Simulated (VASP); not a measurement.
A run of VASP 6.6.1:

The input INCAR:

```
PREC = Accurate
ENCUT = 520
EDIFF = 1E-8
ISMEAR = 0
SIGMA = 0.01
LREAL = False
LASPH = True
NELM = 80
ALGO = Normal
ISIF = 2
LWAVE = False
LCHARG = False
METAGGA = R2SCAN
LMIXTAU = True
LCALCEPS = True
```

File KPOINTS:

```
regular mesh
0
Gamma
  6 6 6
```

POSCAR

```
InP
1.0
    0.0626561245      2.9573680066      2.9573680066
    2.9573680066      0.0626561245      2.9573680066
    2.9573680066      2.9573680066      0.0626561245
In P
1 1
Direct
    0.0018189870      0.0018189870      0.0018189870
    0.2481810130      0.2481810130      0.2481810130
```

Potentials or basis: VASP PAW PBE potentials, release 64 (In_d, P).

Run with:

```bash
$ cat potpaw_PBE.64/In_d/POTCAR potpaw_PBE.64/P/POTCAR > POTCAR
$ mpirun -np 1 vasp_std > vasp.out
```

Hardware: 1 thread of Intel(R) Xeon(R) 6975P-C (Granite Rapids), on a shared host.

Task: How long does it take, and how much memory?

Result: Wall time 19 min on 1 thread of Intel(R) Xeon(R) 6975P-C (Granite Rapids), on a shared host, peak memory 0.35 GiB. Counts: scf iterations 111, k points 32.
